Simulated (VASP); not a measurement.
# GaN (R3m) in VASP: a series of runs

The runs below take GaN through single point, with r2SCAN.

Program: VASP 6.6.1. These are calculated values, not measurements. Logs are shortened: lines on timing, memory, paths and dates and some standing lists are left out, and cuts for length are marked.

### 1 The cell of the first run

The structure is trigonal, space group R3m (No. 160). The conventional cell has a = 6.361 Å, b = 6.361 Å, c = 7.791 Å, α = 90.00°, β = 90.00°, γ = 120.00°. Ga (site symmetry 3m) has 4 N at 1.85 to 2.40 Å within 2.5 Å. Ga (site symmetry m) has 4 N at 1.95 Å within 2.6 Å. N (site symmetry 3m) has 4 Ga at 1.95 to 2.40 Å within 2.6 Å. N (site symmetry m) has 4 Ga at 1.85 to 1.95 Å within 2.5 Å.

### 2 Single point, r2SCAN (atom 1 (Ga) moved -0.450 Å towards its neighbour atom 5 (N) at 1.948 Å)

File POSCAR:

```
GaN
1.0
    4.4978735345      0.0000000000      0.0000000000
    0.0000000000     -4.4978735345      0.0000000000
    0.0000000000      0.0000000000     -4.4978735345
Ga N
4 4
Direct
    0.0577623224      0.0577623224      0.0577623224
    0.5000000000      0.5000000000      0.0000000000
    0.5000000000      0.0000000000      0.5000000000
    0.0000000000      0.5000000000      0.5000000000
    0.7500000000      0.7500000000      0.7500000000
    0.2500000000      0.2500000000      0.7500000000
    0.2500000000      0.7500000000      0.2500000000
    0.7500000000      0.2500000000      0.2500000000
```

File INCAR.step1:

```
PREC = Accurate
ENCUT = 520
ISMEAR = 0
SIGMA = 0.05
LREAL = False
LASPH = True
NELM = 80
NBANDS = 46
GGA = PE
ALGO = Normal
EDIFF = 1E-4
LWAVE = True
LCHARG = False
```

File INCAR.step2:

```
PREC = Accurate
ENCUT = 520
EDIFF = 1E-6
ISMEAR = 0
SIGMA = 0.05
LREAL = False
LASPH = True
NELM = 80
ALGO = Normal
ISIF = 2
LWAVE = False
LCHARG = True
METAGGA = R2SCAN
LMIXTAU = True
LELF = True
LVHAR = True
NBANDS = 46
ISTART = 1
```

File KPOINTS:

```
Automatic mesh
0
Gamma
  6 6 6
```

Potentials or basis: VASP PAW PBE potentials, release 64 (Ga_d, N).

Run with:

```bash
cat potpaw_PBE.64/Ga_d/POTCAR potpaw_PBE.64/N/POTCAR > POTCAR
cp INCAR.step1 INCAR
mpirun -np 1 vasp_std > vasp.out
cp INCAR.step2 INCAR
mpirun -np 1 vasp_std > vasp.out
```

OUTCAR:

```text
PREC = Accurate
   ENCUT = 520
   EDIFF = 1E-6
   ISMEAR = 0
   LREAL = False
   LASPH = True
   NELM = 80
   ISIF = 2
   METAGGA = R2SCAN
   ISTART = 1

 ion  position               nearest neighbor table
   1  0.058  0.058  0.058-   6 1.85   7 1.85   8 1.85   2 2.83   3 2.83   4 2.83
   2  0.500  0.500  0.000-   5 1.95   6 1.95   7 1.95   8 1.95   1 2.83
   3  0.500  0.000  0.500-   5 1.95   6 1.95   7 1.95   8 1.95   1 2.83
   4  0.000  0.500  0.500-   5 1.95   6 1.95   7 1.95   8 1.95   1 2.83
   5  0.750  0.750  0.750-   2 1.95   3 1.95   4 1.95
   6  0.250  0.250  0.750-   1 1.85   2 1.95   3 1.95   4 1.95
   7  0.250  0.750  0.250-   1 1.85   2 1.95   3 1.95   4 1.95
   8  0.750  0.250  0.250-   1 1.85   2 1.95   3 1.95   4 1.95

  LATTYP: Found a simple cubic cell.
 ALAT       =     4.4978735345

  Lattice vectors:

 A1 = (   4.4978735345,   0.0000000000,   0.0000000000)
 A2 = (   0.0000000000,  -4.4978735345,   0.0000000000)
 A3 = (   0.0000000000,   0.0000000000,  -4.4978735345)

Analysis of symmetry for initial positions (statically):
=====================================================================
 Subroutine PRICEL returns:
 Original cell was already a primitive cell.

 Routine SETGRP: Setting up the symmetry group for a
 simple cubic supercell.

 Subroutine GETGRP returns: Found  6 space group operations
 (whereof  6 operations were pure point group operations)
 out of a pool of 48 trial point group operations.

The static configuration has the point symmetry C_3v.

Analysis of symmetry for dynamics (positions and initial velocities):
=====================================================================
 Subroutine PRICEL returns:
 Original cell was already a primitive cell.

 Routine SETGRP: Setting up the symmetry group for a
 simple cubic supercell.

 Subroutine GETGRP returns: Found  6 space group operations
 (whereof  6 operations were pure point group operations)
 out of a pool of 48 trial point group operations.

The dynamic configuration has the point symmetry C_3v.

 Subroutine INISYM returns: Found  6 space group operations
 (whereof  6 operations are pure point group operations),
 and found     1 'primitive' translations

----------------------------------------------------------------------------------------

                                     Primitive cell

  volume of cell :      90.9959

  direct lattice vectors                    reciprocal lattice vectors
     4.497873535  0.000000000  0.000000000     0.222327283  0.000000000  0.000000000
     0.000000000 -4.497873535  0.000000000     0.000000000 -0.222327283  0.000000000
     0.000000000  0.000000000 -4.497873535     0.000000000  0.000000000 -0.222327283

  length of vectors
     4.497873535  4.497873535  4.497873535     0.222327283  0.222327283  0.222327283

  position of ions in fractional coordinates (direct lattice)
     0.057762322  0.057762322  0.057762322
     0.500000000  0.500000000  0.000000000
     0.500000000  0.000000000  0.500000000
     0.000000000  0.500000000  0.500000000
     0.750000000  0.750000000  0.750000000
     0.250000000  0.250000000  0.750000000
     0.250000000  0.750000000  0.250000000
     0.750000000  0.250000000  0.250000000

  ion indices of the primitive-cell ions
   primitive index   ion index
                 1           1
                 2           2
                 3           3
                 4           4
                 5           5
                 6           6
                 7           7
                 8           8

----------------------------------------------------------------------------------------

 KPOINTS: Automatic mesh

Automatic generation of k-mesh.
 Grid dimensions read from file:
 generate k-points for:    6    6    6

 Generating k-lattice:

  Cartesian coordinates                     Fractional coordinates (reciprocal lattice)
     0.037054547  0.000000000  0.000000000     0.166666667  0.000000000  0.000000000
     0.000000000 -0.037054547  0.000000000     0.000000000  0.166666667  0.000000000
     0.000000000  0.000000000 -0.037054547     0.000000000  0.000000000  0.166666667

  Length of vectors
     0.037054547  0.037054547  0.037054547

  Shift w.r.t. Gamma in fractional coordinates (k-lattice)
     0.000000000  0.000000000  0.000000000

 Subroutine IBZKPT returns following result:
 ===========================================

 Found     32 irreducible k-points:

 Following reciprocal coordinates:
            Coordinates               Weight
  0.000000  0.000000  0.000000      1.000000
  0.166667  0.000000  0.000000      6.000000
  0.333333  0.000000  0.000000      6.000000
  0.500000  0.000000  0.000000      3.000000
  0.166667  0.166667  0.000000      6.000000
 -0.166667  0.166667  0.000000      6.000000
[... 16 lines left out ...]
 -0.166667  0.333333  0.333333      6.000000
  0.500000  0.333333  0.166667     12.000000
 [... further k-points ...]
   k-points           NKPTS =     32   k-points in BZ     NKDIM =     32   number of bands    NBANDS=     46
   number of dos      NEDOS =    301   number of ions     NIONS =      8
   total plane-waves  NPLWV =  46656
   dimension x,y,z NGX =    36 NGY =   36 NGZ =   36
   dimension x,y,z NGXF=    72 NGYF=   72 NGZF=   72
   ions per type =               4   4
   NGX,Y,Z   is equivalent  to a cutoff of  13.31, 13.31, 13.31 a.u.
   NGXF,Y,Z  is equivalent  to a cutoff of  26.61, 26.61, 26.61 a.u.
 SYSTEM =  unknown system
   PREC   = accura    normal or accurate (medium, high low for compatibility)
   ISTART =      1    job   : 0-new  1-cont  2-samecut
   ICHARG =      0    charge: 1-file 2-atom 10-const
   ISPIN  =      1    spin polarized calculation?
   LNONCOLLINEAR =      F non collinear calculations
   LSORBIT =      F    spin-orbit coupling
   LASPH  =      T    aspherical Exc in radial PAW
   ENCUT  =  520.0 eV  38.22 Ry    6.18 a.u.   8.36  8.36  8.36*2*pi/ulx,y,z
   NELM   =     80;   NELMIN=  2; NELMDL=  0     # of ELM steps
   EDIFF  = 0.1E-05   stopping-criterion for ELM
   LREAL  =      F    real-space projection
   EDIFFG = 0.1E-04   stopping-criterion for IOM
   NSW    =      0    number of steps for IOM
   IBRION =     -1    ionic relax: 0-MD 1-quasi-New 2-CG
   NFREE  =      0    steps in history (QN), initial steepest desc. (CG)
   ISIF   =      2    stress and relaxation
   ISYM   =      2    0-nonsym 1-usesym 2-fastsym
   POTIM  = 0.5000    time-step for ionic-motion
   TEBEG  =    0.0;   TEEND  =   0.0 temperature during run
   PSTRESS=    0.0 pullay stress
   NELECT =      72.0000    total number of electrons
   NUPDOWN=      -1.0000    fix difference up-down
   EMIN   =  10.00;   EMAX   =-10.00  energy-range for DOS
   EFERMI =   0.00;   METHOD = LEGACY
   ISMEAR =     0;   SIGMA  =   0.05  broadening in eV -4-tet -1-fermi 0-gaus
   EFERMI_NEDOS =   21; number of points for ismear=-14 and -15
   IALGO  =     38    algorithm
   IMIX   =      4    mixing-type and parameters
     AMIX     =   0.40;   BMIX     =  1.00
     AMIX_MAG =   1.60;   BMIX_MAG =  1.00
  volume/ion in A,a.u.               =      11.37        76.76
  Fermi-wavevector in a.u.,A,eV,Ry     =   1.514183  2.861391 31.194768  2.292751
  Thomas-Fermi vector in A             =   2.623875
   LORBIT       =      0    0 simple, 1 ext, 2 COOP (PROOUT), +10 PAW based schemes
   METAGGA = R2SCAN    functional components
   LHFCALC =     F    Hartree Fock is set to
   AEXX    =    0.0000 exact exchange contribution
   IVDW    =     0    specifies the selected vdW correction
   LEPSILON=     F    determine dielectric tensor
   LRPA    =     F    only Hartree local field effects (RPA)
 non-spin polarized calculation
 Gauss-broadening in eV      SIGMA  =   0.05
  energy-cutoff  :      520.00
  volume of cell :       91.00
 maximum number of plane-waves:      2470
 NGX is ok and might be reduce to    36
   NGX = 17   NGY = 17   NGZ = 17

 number of electron      72.0000018 magnetization

 Free energy of the ion-electron system (eV)
  ---------------------------------------------------
  ext. energy  EPLUGINS =         0.00000000
  ---------------------------------------------------
  free energy    TOTEN  =       -86.34563743 eV

  energy without entropy =      -86.34563743  energy(sigma->0) =      -86.34563743

 E-fermi :   5.7587     XC(G=0): -12.6614

 val. band max:        5.4836566826   @ k =   0.0000   0.0000   0.0000
 cond. band min:       6.3490134641   @ k =   0.0000   0.0000   0.0000
 fundamental gap:      0.8653567816
 Fermi energy:         5.7587405797

 k-point     1 :       0.0000    0.0000    0.0000
  band No.  band energies     occupation
      1     -12.0435      2.00000
      2     -10.9329      2.00000
      3     -10.9329      2.00000
      4      -9.9405      2.00000
      5      -9.0192      2.00000
      6      -9.0192      2.00000
[... 38 lines left out ...]
     45      16.3026      0.00000
     46      16.4946      0.00000

 k-point     2 :       0.1667    0.0000    0.0000
  band No.  band energies     occupation
      1     -11.9526      2.00000
      2     -10.9723      2.00000
      3     -10.9338      2.00000
      4      -9.9300      2.00000
      5      -9.0128      2.00000
      6      -9.0115      2.00000
[... 38 lines left out ...]
     45      16.4750      0.00000
     46      16.6183      0.00000

 k-point     3 :       0.3333    0.0000    0.0000
  band No.  band energies     occupation
      1     -11.7201      2.00000
      2     -11.0959      2.00000
      3     -10.9355      2.00000
      4      -9.9064      2.00000
      5      -9.0013      2.00000
      6      -8.9999      2.00000
[... 38 lines left out ...]
     45      16.0832      0.00000
     46      16.5937      0.00000

 k-point     4 :       0.5000    0.0000    0.0000
  band No.  band energies     occupation
      1     -11.5279      2.00000
      2     -11.2302      2.00000
      3     -10.9364      2.00000
      4      -9.8931      2.00000
      5      -9.0051      2.00000
      6      -8.9934      2.00000
[... 920 lines left out ...]
     45      15.3133      0.00000
     46      15.7066      0.00000

 k-point    23 :      -0.1667    0.3333    0.3333
  band No.  band energies     occupation
      1     -11.4505      2.00000
      2     -11.0949      2.00000
      3     -11.0698      2.00000
      4      -9.9020      2.00000
      5      -9.0040      2.00000
      6      -8.9891      2.00000
[... 38 lines left out ...]
     45      15.3361      0.00000
     46      15.8160      0.00000

 k-point    24 :       0.5000    0.3333    0.1667
  band No.  band energies     occupation
      1     -11.3467      2.00000
      2     -11.1846      2.00000
      3     -11.0565      2.00000
      4      -9.9026      2.00000
      5      -8.9904      2.00000
      6      -8.9885      2.00000
[... 38 lines left out ...]
     45      15.3615      0.00000
     46      15.5393      0.00000

 [... further k-points ...]
[... 5 lines left out ...]
  --------------------------------------------------------------------------------------
  -------------------------------------------------------------------------------------
  Total        2.5396312      2.5396312      2.5396312      0.3724147     -0.3724147      0.3724147
  in kB       44.7156472     44.7156472     44.7156472      6.5571579     -6.5571579      6.5571579
  external PRESSURE =      44.7156472 kB  Pullay stress =       0.0000000 kB

 VOLUME and BASIS-vectors are now :
 -----------------------------------------------------------------------------
  energy-cutoff  :      520.00
  volume of cell :       91.00
      direct lattice vectors                 reciprocal lattice vectors
     4.497873535  0.000000000  0.000000000     0.222327283  0.000000000  0.000000000
     0.000000000 -4.497873535  0.000000000     0.000000000 -0.222327283  0.000000000
     0.000000000  0.000000000 -4.497873535     0.000000000  0.000000000 -0.222327283

 POSITION                                       TOTAL-FORCE (eV/Angst)
 -----------------------------------------------------------------------------------
      0.25981     -0.25981     -0.25981        -2.594157      2.594157      2.594157
      2.24894     -2.24894      0.00000         1.260384     -1.260384      0.928111
      2.24894      0.00000     -2.24894         1.260384      0.928111     -1.260384
      0.00000     -2.24894     -2.24894        -0.928111     -1.260384     -1.260384
      3.37341     -3.37341     -3.37341         0.274966     -0.274966     -0.274966
      1.12447     -1.12447     -3.37341         0.618194     -0.618194      0.509854
      1.12447     -3.37341     -1.12447         0.618194      0.509854     -0.618194
      3.37341     -1.12447     -1.12447        -0.509854     -0.618194     -0.618194
 -----------------------------------------------------------------------------------
    total drift:                                0.004080     -0.004080     -0.004096

  FREE ENERGIE OF THE ION-ELECTRON SYSTEM (eV)
  ---------------------------------------------------
  free  energy   TOTEN  =       -86.3456374274 eV

  energy  without entropy=      -86.3456374274  energy(sigma->0) =      -86.34563743
```

It took 3 min on 1 thread of Intel Xeon 6975P-C (Granite Rapids), shared host; peak memory 0.27 GiB.

Results:

```
Free energy            : -86.3456 eV
Pressure               : 4.5 GPa
Largest force          : 4.493 eV/Å
Band gap on the k mesh : 0.87 eV, direct
```

Forces on the atoms (eV/Å):
```
Ga  -2.594  2.594  2.594
Ga   1.260 -1.260  0.928
Ga   1.260  0.928 -1.260
Ga  -0.928 -1.260 -1.260
N    0.275 -0.275 -0.275
N    0.618 -0.618  0.510
N    0.618  0.510 -0.618
N   -0.510 -0.618 -0.618
```

Levels at points of the mesh, in eV from the valence-band top:
| k point | band 33 | band 34 | band 35 | band 36 | band 37 | band 38 | band 39 | band 40 |
| --- | --- | --- | --- | --- | --- | --- | --- | --- |
| (0.00, 0.00, 0.00) | -2.77 | -0.41 | -0.41 | 0.00 | 0.87 | 2.67 | 3.98 | 3.98 |
| (0.50, 0.00, 0.00) | -2.42 | -2.30 | -1.54 | -1.07 | 3.50 | 5.10 | 6.25 | 6.71 |
| (0.50, 0.50, 0.00) | -2.27 | -1.61 | -1.14 | -0.67 | 5.51 | 6.36 | 6.51 | 6.99 |
| (0.50, 0.50, 0.50) | -1.48 | -0.98 | -0.98 | -0.20 | 4.54 | 4.54 | 4.58 | 5.17 |

Caveat: the cell differs from its parent crystal (atom 1 (Ga) moved -0.450 Å towards its neighbour atom 5 (N) at 1.948 Å); the PAW data sets were made with another functional, which shifts forces and pressure a little.

### 3 Single point, r2SCAN (atom 1 (Ga) moved +0.150 Å towards its neighbour atom 5 (N) at 1.948 Å)

Changes to POSCAR since step 2:

```diff
@@ -8,3 +8,3 @@
 Direct
-    0.0577623224      0.0577623224      0.0577623224
+   -0.0192541075     -0.0192541075     -0.0192541075
     0.5000000000      0.5000000000      0.0000000000
```

File INCAR.step1:

```
SYSTEM = GaN
  PREC = Accurate
  ENCUT = 520
  ISMEAR = 0
  SIGMA = 0.05
  LREAL = .FALSE.
  LASPH = .TRUE.
  NELM = 100
  NBANDS = 46
  GGA = PE
  ALGO = Normal
  EDIFF = 1E-4
  LWAVE = .TRUE.
  LCHARG = .FALSE.
```

File INCAR.step2:

```
SYSTEM = GaN
  PREC = Accurate
  ENCUT = 520
  EDIFF = 1E-7
  ISMEAR = 0
  SIGMA = 0.05
  LREAL = .FALSE.
  LASPH = .TRUE.
  NELM = 100
  ALGO = Normal
  ISIF = 2
  LWAVE = .FALSE.
  LCHARG = .FALSE.
  METAGGA = R2SCAN
  LMIXTAU = .TRUE.
  NBANDS = 46
  ISTART = 1
```

File KPOINTS:

```
regular mesh
0
G
  6 6 6
  0 0 0
```

Potentials or basis: VASP PAW PBE potentials, release 64 (Ga_d, N).

Run with:

```bash
cat potpaw_PBE.64/Ga_d/POTCAR potpaw_PBE.64/N/POTCAR > POTCAR
cp INCAR.step1 INCAR
mpirun -np 1 vasp_std > vasp.out
cp INCAR.step2 INCAR
mpirun -np 1 vasp_std > vasp.out
```

Run time: 18 min. Hardware: 1 thread of AMD EPYC 7R13, shared host; peak memory 0.25 GiB.

It converged, with:

| Property | Result |
| --- | --- |
| Free energy | -87.3357 eV |
| Pressure | 1.9 GPa |
| Largest force | 3.661 eV/Å |
| Band gap on the k mesh | 2.08 eV, direct |

Forces in eV/Å, atoms in the order of the input:
```
Ga   2.114 -2.114 -2.114
Ga  -0.393  0.393 -0.286
Ga  -0.393 -0.286  0.393
Ga   0.286  0.393  0.393
N   -1.169  1.169  1.169
N   -0.275  0.275 -0.105
N   -0.275 -0.105  0.275
N    0.105  0.275  0.275
```

Stress tensor (GPa, compression positive):
```
 1.87 -2.03 -2.03
-2.03  1.87  2.03
-2.03  2.03  1.87
```

Levels at points of the mesh, in eV from the valence-band top:
```tsv
k point	band 34	band 35	band 36	band 37	band 38	band 39
(0.00, 0.00, 0.00)	-0.12	0.00	0.00	2.08	3.50	3.50
(0.50, 0.00, 0.00)	-1.73	-1.46	-1.38	4.90	5.08	6.54
(0.50, 0.50, 0.00)	-1.25	-1.06	-0.86	6.92	7.03	7.03
(0.50, 0.50, 0.50)	-0.96	-0.79	-0.79	5.01	5.15	5.15
```

Caveat: the cell differs from its parent crystal (atom 1 (Ga) moved +0.150 Å towards its neighbour atom 5 (N) at 1.948 Å); the PAW data sets were made with another functional, which shifts forces and pressure a little.
